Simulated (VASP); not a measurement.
# BaZrO3 (Pm-3m) in VASP: further runs

The runs below take BaZrO3 through single point, with HSE06, r2SCAN, PBE.

Program: VASP 6.6.1. These are calculated values, not measurements. Logs are shortened: lines on timing, memory, paths and dates and some standing lists are left out, and cuts for length are marked.

## 1. The cell of the first run

It takes space group Pm-3m (No. 221, cubic). The conventional cell has a = 4.205 Å, b = 4.205 Å, c = 4.205 Å, α = 90.00°, β = 90.00°, γ = 90.00°. Within 3.9 Å of Ba (site symmetry m-3m) lie 12 O at 2.97 Å and 8 Zr at 3.64 Å. Within 2.8 Å of Zr (site symmetry m-3m) lie 6 O at 2.10 Å. Within 2.8 Å of O (site symmetry 4/mmm) lie 2 Zr at 2.10 Å.

## 2. Single point, HSE06

POSCAR reads:

```
BaZrO3
1.0
    4.2053404461      0.0000000000      0.0000000000
    0.0000000000      4.2053404461      0.0000000000
    0.0000000000      0.0000000000      4.2053404461
Ba Zr O
1 1 3
Direct
    0.0000000000      0.0000000000      0.0000000000
    0.5000000000      0.5000000000      0.5000000000
    0.5000000000      0.0000000000      0.5000000000
    0.5000000000      0.5000000000      0.0000000000
    0.0000000000      0.5000000000      0.5000000000
```

INCAR.step1 reads:

```
SYSTEM = BaZrO3
PREC = Accurate
ENCUT = 520
EDIFF = 1E-5
ISMEAR = 0
SIGMA = 0.01
LREAL = .False.
LASPH = .True.
NELM = 60
ALGO = Normal
ISIF = 2
LWAVE = .True.
NBANDS = 28
GGA = PE
```

INCAR.step2 reads:

```
SYSTEM = BaZrO3
PREC = Accurate
ENCUT = 520
EDIFF = 1E-6
ISMEAR = 0
SIGMA = 0.01
LREAL = .False.
LASPH = .True.
NELM = 60
ALGO = Normal
ISIF = 2
LWAVE = .False.
LCHARG = .True.
GGA = PE
LHFCALC = .True.
HFSCREEN = 0.2079
PRECFOCK = Fast
LELF = .True.
LVHAR = .True.
NBANDS = 28
ISTART = 1
```

KPOINTS reads:

```
Automatic mesh
0
Gamma
  4 4 4
  0 0 0
```

Potentials or basis: VASP PAW PBE potentials, release 64 (Ba_sv, Zr_sv, O).

On the command line:

```sh
$ cat potpaw_PBE.64/Ba_sv/POTCAR potpaw_PBE.64/Zr_sv/POTCAR potpaw_PBE.64/O/POTCAR > POTCAR
$ cp INCAR.step1 INCAR
$ mpirun -np 1 vasp_std > vasp.out
$ cp INCAR.step2 INCAR
$ mpirun -np 1 vasp_std > vasp.out
```

OUTCAR:

```text
SYSTEM = BaZrO3
   PREC = Accurate
   ENCUT = 520
   EDIFF = 1E-6
   ISMEAR = 0
   LREAL = .False.
   LASPH = .True.
   NELM = 60
   ISIF = 2
   GGA = PE
   LHFCALC = .True.
   HFSCREEN = 0.2079
   PRECFOCK = Fast
   ISTART = 1

 ion  position               nearest neighbor table
   1  0.000  0.000  0.000-   3 2.97   4 2.97   5 2.97   3 2.97   5 2.97   4 2.97   5 2.97   5 2.97
                             3 2.97   4 2.97   3 2.97   4 2.97   2 3.64   2 3.64   2 3.64   2 3.64
   2  0.500  0.500  0.500-   3 2.10   4 2.10   5 2.10   4 2.10   3 2.10   5 2.10   1 3.64   1 3.64
                             1 3.64   1 3.64   1 3.64   1 3.64   1 3.64   1 3.64
   3  0.500  0.000  0.500-   2 2.10   2 2.10   1 2.97   1 2.97   1 2.97   1 2.97
   4  0.500  0.500  0.000-   2 2.10   2 2.10   1 2.97   1 2.97   1 2.97   1 2.97
   5  0.000  0.500  0.500-   2 2.10   2 2.10   1 2.97   1 2.97   1 2.97   1 2.97

  LATTYP: Found a simple cubic cell.
 ALAT       =     4.2053404461

  Lattice vectors:

 A1 = (   4.2053404461,   0.0000000000,   0.0000000000)
 A2 = (   0.0000000000,   4.2053404461,   0.0000000000)
 A3 = (   0.0000000000,   0.0000000000,   4.2053404461)

Analysis of symmetry for initial positions (statically):
=====================================================================
 Subroutine PRICEL returns:
 Original cell was already a primitive cell.

 Routine SETGRP: Setting up the symmetry group for a
 simple cubic supercell.

 Subroutine GETGRP returns: Found 48 space group operations
 (whereof 48 operations were pure point group operations)
 out of a pool of 48 trial point group operations.

The static configuration has the point symmetry O_h .

Analysis of symmetry for dynamics (positions and initial velocities):
=====================================================================
 Subroutine PRICEL returns:
 Original cell was already a primitive cell.

 Routine SETGRP: Setting up the symmetry group for a
 simple cubic supercell.

 Subroutine GETGRP returns: Found 48 space group operations
 (whereof 48 operations were pure point group operations)
 out of a pool of 48 trial point group operations.

The dynamic configuration has the point symmetry O_h .

 Subroutine INISYM returns: Found 48 space group operations
 (whereof 48 operations are pure point group operations),
 and found     1 'primitive' translations

----------------------------------------------------------------------------------------

[... 94 lines left out ...]
   NELECT =      40.0000    total number of electrons
   NUPDOWN=      -1.0000    fix difference up-down
   EMIN   =  10.00;   EMAX   =-10.00  energy-range for DOS
   EFERMI =   0.00;   METHOD = LEGACY
   ISMEAR =     0;   SIGMA  =   0.01  broadening in eV -4-tet -1-fermi 0-gaus
   EFERMI_NEDOS =   21; number of points for ismear=-14 and -15
   IALGO  =     38    algorithm
   IMIX   =      1    mixing-type and parameters
     AMIX     =   0.40;   BMIX     =  1.00
     AMIX_MAG =   1.60;   BMIX_MAG =  1.00
  volume/ion in A,a.u.               =      14.87       100.38
  Fermi-wavevector in a.u.,A,eV,Ry     =   1.331354  2.515895 24.116387  1.772504
  Thomas-Fermi vector in A             =   2.460372
   LORBIT       =      0    0 simple, 1 ext, 2 COOP (PROOUT), +10 PAW based schemes
   GGA     = PE    functional components
   LHFCALC =     T    Hartree Fock is set to
   PRECFOCK=fast      Normal, Fast or Accurate (Low or Medium for compatibility)
   ENCUT4O =  -1.0   cutoff for four orbital integrals eV
   NKREDX  =     1    reduce k-point grid by
   NKREDY  =     1    reduce k-point grid by
   NKREDZ  =     1    reduce k-point grid by
   AEXX    =    0.2500 exact exchange contribution
   HFSCREEN=    0.2079 screening length (either q_TF or 0.3 A-1)
   HFSCREENC=   0.2079 screening length for correlation (either q_TF or 0.3 A-1)
   ENCUTFOCK=  -1.0 apply spherical cutoff to Coloumb kernel
   IVDW    =     0    specifies the selected vdW correction
   LEPSILON=     F    determine dielectric tensor
   LRPA    =     F    only Hartree local field effects (RPA)
 non-spin polarized calculation
 Gauss-broadening in eV      SIGMA  =   0.01
  energy-cutoff  :      520.00
  volume of cell :       74.37
 maximum number of plane-waves:      2016
 NGX is ok and might be reduce to    32
  NGX = 18; NGY = 18; NGZ = 18

 number of electron      39.9999994 magnetization

 Free energy of the ion-electron system (eV)
  ---------------------------------------------------
  ext. energy  EPLUGINS =         0.00000000
  ---------------------------------------------------
  free energy    TOTEN  =       -49.81256954 eV

  energy without entropy =      -49.81256954  energy(sigma->0) =      -49.81256954

 E-fermi :   2.7893     XC(G=0):  -8.8252

 val. band max:        2.6843316448   @ k =   0.5000   0.5000   0.5000
 cond. band min:       7.3262939083   @ k =   0.0000   0.0000   0.0000
 fundamental gap:      4.6419622636
 Fermi energy:         2.7892628050

 k-point     1 :       0.0000    0.0000    0.0000
  band No.  band energies     occupation
      1     -47.2776      2.00000
      2     -24.0477      2.00000
      3     -24.0477      2.00000
      4     -24.0477      2.00000
      5     -24.0250      2.00000
      6     -15.2648      2.00000
[... 299 lines left out ...]
     27      13.5185      0.00000
     28      13.5185      0.00000

------------------------ aborting loop because EDIFF is reached ----------------------------------------

  FORCE on cell =-STRESS in cart. coord.  units (eV):
  Direction    XX          YY          ZZ          XY          YZ          ZX
  --------------------------------------------------------------------------------------
  -------------------------------------------------------------------------------------
  Total       -0.2386564     -0.2386564     -0.2386564      0.0000000     -0.0000000      0.0000000
  in kB       -5.1413861     -5.1413861     -5.1413861      0.0000000     -0.0000000      0.0000000
  external PRESSURE =      -5.1413861 kB  Pullay stress =       0.0000000 kB

 VOLUME and BASIS-vectors are now :
 -----------------------------------------------------------------------------
  energy-cutoff  :      520.00
  volume of cell :       74.37
      direct lattice vectors                 reciprocal lattice vectors
     4.205340446  0.000000000  0.000000000     0.237792876  0.000000000  0.000000000
     0.000000000  4.205340446  0.000000000     0.000000000  0.237792876  0.000000000
     0.000000000  0.000000000  4.205340446     0.000000000  0.000000000  0.237792876

 POSITION                                       TOTAL-FORCE (eV/Angst)
 -----------------------------------------------------------------------------------
      0.00000      0.00000      0.00000         0.000000      0.000000      0.000000
      2.10267      2.10267      2.10267         0.000000      0.000000      0.000000
      2.10267      0.00000      2.10267         0.000000      0.000000      0.000000
      2.10267      2.10267      0.00000         0.000000      0.000000      0.000000
      0.00000      2.10267      2.10267         0.000000      0.000000      0.000000
 -----------------------------------------------------------------------------------
    total drift:                               -0.000000     -0.000000     -0.000000

  FREE ENERGIE OF THE ION-ELECTRON SYSTEM (eV)
  ---------------------------------------------------
  free  energy   TOTEN  =       -49.8125695405 eV

  energy  without entropy=      -49.8125695405  energy(sigma->0) =      -49.81256954
```

OUTCAR.step1:

```text
SYSTEM = BaZrO3
   PREC = Accurate
   ENCUT = 520
   EDIFF = 1E-5
   ISMEAR = 0
   LREAL = .False.
[... 529 lines left out ...]
      2.10267      0.00000      2.10267         0.000000      0.000000      0.000000
      2.10267      2.10267      0.00000         0.000000      0.000000      0.000000
      0.00000      2.10267      2.10267         0.000000      0.000000      0.000000
 -----------------------------------------------------------------------------------
    total drift:                                0.000000     -0.000000     -0.000000

  FREE ENERGIE OF THE ION-ELECTRON SYSTEM (eV)
  ---------------------------------------------------
  free  energy   TOTEN  =       -41.6965911053 eV

  energy  without entropy=      -41.6965911053  energy(sigma->0) =      -41.69659111
```

OSZICAR.step1:

```text
N       E                     dE             d eps       ncg     rms          rms(c)
DAV:   1     0.308156308975E+03    0.30816E+03   -0.21847E+04   560   0.140E+03
DAV:   2    -0.282920510995E+02   -0.33645E+03   -0.32672E+03   700   0.350E+02
DAV:   3    -0.487226166555E+02   -0.20431E+02   -0.20352E+02   876   0.814E+01
DAV:   4    -0.492972571170E+02   -0.57464E+00   -0.57395E+00   772   0.108E+01
DAV:   5    -0.493060635304E+02   -0.88064E-02   -0.88056E-02   812   0.107E+00    0.283E+01
DAV:   6    -0.417934161898E+02    0.75126E+01   -0.39468E+01   668   0.381E+01    0.125E+01
DAV:   7    -0.417118186774E+02    0.81598E-01   -0.28109E+00   796   0.901E+00    0.757E+00
DAV:   8    -0.416988684309E+02    0.12950E-01   -0.34543E-01   636   0.414E+00    0.689E-01
DAV:   9    -0.416952922878E+02    0.35761E-02   -0.61101E-02   760   0.132E+00    0.497E-01
DAV:  10    -0.416969377237E+02   -0.16454E-02   -0.15892E-02   748   0.101E+00    0.241E-01
DAV:  11    -0.416965336220E+02    0.40410E-03   -0.19993E-03   684   0.351E-01    0.396E-02
DAV:  12    -0.416965963595E+02   -0.62738E-04   -0.18718E-04   656   0.918E-02    0.451E-02
DAV:  13    -0.416965911053E+02    0.52542E-05   -0.32082E-05   648   0.389E-02
   1 F= -.41696591E+02 E0= -.41696591E+02  d E =-.217573-168
```

It took 23 min on 1 thread of Intel Xeon Platinum 8259CL at 2.50GHz (Skylake/Cascade Lake), shared host; peak memory 0.3 GiB.

Results:

- Free energy: -49.8126 eV
- Pressure: -0.5 GPa
- Band gap on the k mesh: 4.64 eV (least direct gap 4.94 eV)

Levels at points of the mesh, in eV from the valence-band top:
| k point | band 18 | band 19 | band 20 | band 21 | band 22 | band 23 |
| --- | --- | --- | --- | --- | --- | --- |
| (0.00, 0.00, 0.00) | -0.30 | -0.30 | -0.30 | 4.64 | 4.64 | 4.64 |
| (0.50, 0.00, 0.00) | -1.73 | -0.58 | -0.58 | 5.12 | 7.33 | 7.33 |
| (0.50, 0.50, 0.00) | -1.00 | -0.99 | -0.07 | 7.28 | 7.28 | 8.06 |
| (0.50, 0.50, 0.50) | 0.00 | 0.00 | 0.00 | 7.49 | 7.49 | 7.49 |

Caveat: the PAW data sets were made with another functional, which shifts forces and pressure a little; spin-orbit coupling is left out, which moves the levels of the heavy elements. A k mesh can miss the band edges.

## 3. Single point, r2SCAN

POSCAR is that of step 2.

INCAR.step1 reads:

```
SYSTEM = BaZrO3
PREC = Accurate
ENCUT = 1480
ISMEAR = 0
SIGMA = 0.01
LREAL = .False.
LASPH = .True.
NELM = 120
NBANDS = 28
GGA = PE
ALGO = Normal
EDIFF = 1E-5
LWAVE = .True.
LCHARG = .False.
GGA_COMPAT = .False.
```

INCAR.step2 reads:

```
SYSTEM = BaZrO3
PREC = Accurate
ENCUT = 1480
EDIFF = 1E-6
ISMEAR = 0
SIGMA = 0.01
LREAL = .False.
LASPH = .True.
NELM = 120
ALGO = Normal
ISIF = 2
LWAVE = .False.
LCHARG = .False.
METAGGA = R2SCAN
LMIXTAU = .True.
NBANDS = 28
ISTART = 1
GGA_COMPAT = .False.
```

KPOINTS reads:

```
regular mesh
0
Gamma
  6 6 6
  0 0 0
```

Potentials or basis: VASP PAW PBE potentials, release 64 (Ba_sv, Zr_sv, O_h).

On the command line:

```sh
$ cat potpaw_PBE.64/Ba_sv/POTCAR potpaw_PBE.64/Zr_sv/POTCAR potpaw_PBE.64/O_h/POTCAR > POTCAR
$ cp INCAR.step1 INCAR
$ mpirun -np 1 vasp_std > vasp.out
$ cp INCAR.step2 INCAR
$ mpirun -np 1 vasp_std > vasp.out
```

Wall time 19 min (1 thread of AMD EPYC 7R43 (Zen 3), shared host); peak memory 0.51 GiB.

Results (log left out):

```yaml
Free_energy: -85.1422 eV
Pressure: 0.9 GPa
Band_gap_on_the_k_mesh: 3.69 eV (least direct gap 3.94 eV)
```

Levels at points of the mesh, in eV from the valence-band top:
```csv
k point,band 17,band 18,band 19,band 20,band 21,band 22,band 23,band 24
"(0.00, 0.00, 0.00)",-1.00,-0.25,-0.25,-0.25,3.69,3.69,3.69,5.16
"(0.50, 0.00, 0.00)",-1.71,-1.66,-0.49,-0.49,4.12,6.16,6.16,6.93
"(0.50, 0.50, 0.00)",-0.94,-0.94,-0.84,-0.07,6.13,6.13,6.94,7.08
"(0.50, 0.50, 0.50)",-2.55,0.00,0.00,0.00,6.59,6.59,6.59,7.46
```

Caveat: the PAW data sets were made with another functional, which shifts forces and pressure a little; spin-orbit coupling is left out, which moves the levels of the heavy elements. A k mesh can miss the band edges.

[end of part 1 of 2]
